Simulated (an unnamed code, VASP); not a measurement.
In2Te2O in VASP and in the unnamed code

Contents of INCAR:

```
SYSTEM = In2Te2O
PREC     = Accurate       ! precision mode
ENCUT    = 600            ! plane-wave cutoff, eV
EDIFF    = 1E-6           ! SCF threshold, eV
ISMEAR   = 0              ! smearing method
SIGMA    = 0.1            ! smearing width, eV
LREAL    = .FALSE.        ! projectors in reciprocal space
LASPH    = .TRUE.         ! aspherical terms in the spheres
NELM     = 60             ! most SCF steps
ALGO     = Normal         ! electronic algorithm
ISIF     = 3              ! what is computed and relaxed
LWAVE    = .FALSE.        ! write WAVECAR
LCHARG   = .FALSE.        ! write CHGCAR
GGA      = PE             ! functional
IBRION   = 2              ! ionic algorithm
NSW      = 90             ! ionic steps
EDIFFG   = -0.04          ! ionic threshold
```

The input KPOINTS:

```
Automatic mesh
0
G
  6 6 2
  0 0 0
```

Contents of POSCAR:

```
In2Te2O
1.0
    4.7049217400      0.0000000000      0.0000000000
   -2.3524608700      4.0745817500      0.0000000000
    0.0000000000      0.0000000000      8.0204177900
In Te O
2 2 1
Direct
    0.6666666700      0.3333333300      0.3804750100
    0.3333333300      0.6666666700      0.6195249900
    0.6666666700      0.3333333300      0.7460910100
    0.3333333300      0.6666666700      0.2539089900
    0.0000000000      0.0000000000      0.0000000000
```

Input for the unnamed code:

```yaml
crystal:
  lattice:
    - [4.70492174, 0.0, 0.0]
    - [-2.35246087, 4.07458175, 0.0]
    - [0.0, 0.0, 8.02041779]
  atoms:
    - { symbol: In, position: [0.66666667, 0.33333333, 0.38047501] }
    - { symbol: In, position: [0.33333333, 0.66666667, 0.61952499] }
    - { symbol: Te, position: [0.66666667, 0.33333333, 0.74609101] }
    - { symbol: Te, position: [0.33333333, 0.66666667, 0.25390899] }
    - { symbol: O, position: [0.0, 0.0, 0.0] }
basis:
  ecutwfc: 420
kpoints:
  mp_grid: { grid: [6, 6, 2] }
hamiltonian:
  xc: pbe
scf:
  occupations: { method: gaussian, width: 0.1 }
  lower_state_search: "off"
output:
  forces: true
  stress: true
  eigenvalues: true
relax:
  adjacent_minimum: "off"
  f_tol: 0.04
  max_steps: 70
  cell: { stress_tol: 0.4 }
```

Change from the starting cell: species swapped into the YbMn2Sb2 type (P-3m1, No. 164).

Alike in both runs: task relaxation of cell and atoms; functional PBE; k mesh 6 × 6 × 2; occupations gaussian, width 0.1 eV; no spin polarisation.

|  | VASP | unnamed code |
| --- | --- | --- |
| version | VASP 6.6.1 | unnamed code |
| potentials or method | VASP PAW PBE potentials, release 64 (In_d, Te, O), cutoff 600 eV | scalar-relativistic, plane waves, PAW |
| valence electrons in the cell | 44 | 64 |

The unnamed code gave:

| Item | Value |
| --- | --- |
| gap on the k mesh at the Fermi level, each at its own relaxed structure (eV) | none |
| relaxed volume (Å³/atom) | 25.51 |
| relaxed cell length with the largest relative difference (Å) | 7.248 |

Problem. Estimate VASP's values.

Solution. gap on the k mesh at the Fermi level, each at its own relaxed structure (eV): none; relaxed volume (Å³/atom): 25.94; relaxed cell length with the largest relative difference (Å): 7.014.

A gap of «none» marks a metal or a gap that the smearing closes. VASP's potentials hold 44 valence electrons a cell and the unnamed code's 64, so a difference there can come from the potentials and not from the codes.

The k mesh is coarse, so the values compare programs but aren't converged. Spin-orbit coupling is off throughout. Noted on VASP's run: the volume moved by over 15 %.

Cost of the runs:

|  | VASP | unnamed code |
| --- | --- | --- |
| wall time | not given | 61 s |
| run on | 1 core | 1 thread |
| processor | virtual AMD Turin | AMD EPYC (Zen 3) |
| launch command | `mpirun -np 1 vasp_std > vasp.out` | `dft run input.yaml --threads 1 --pin off --max-ram 2560MiB --backend cpu --events-out ev --progress --plain --runs-dir out` |

Each time is that of a single run on a shared host, so it is rough. The unnamed code's time covers its whole relaxation, of 6 steps. The unnamed code was a development build.
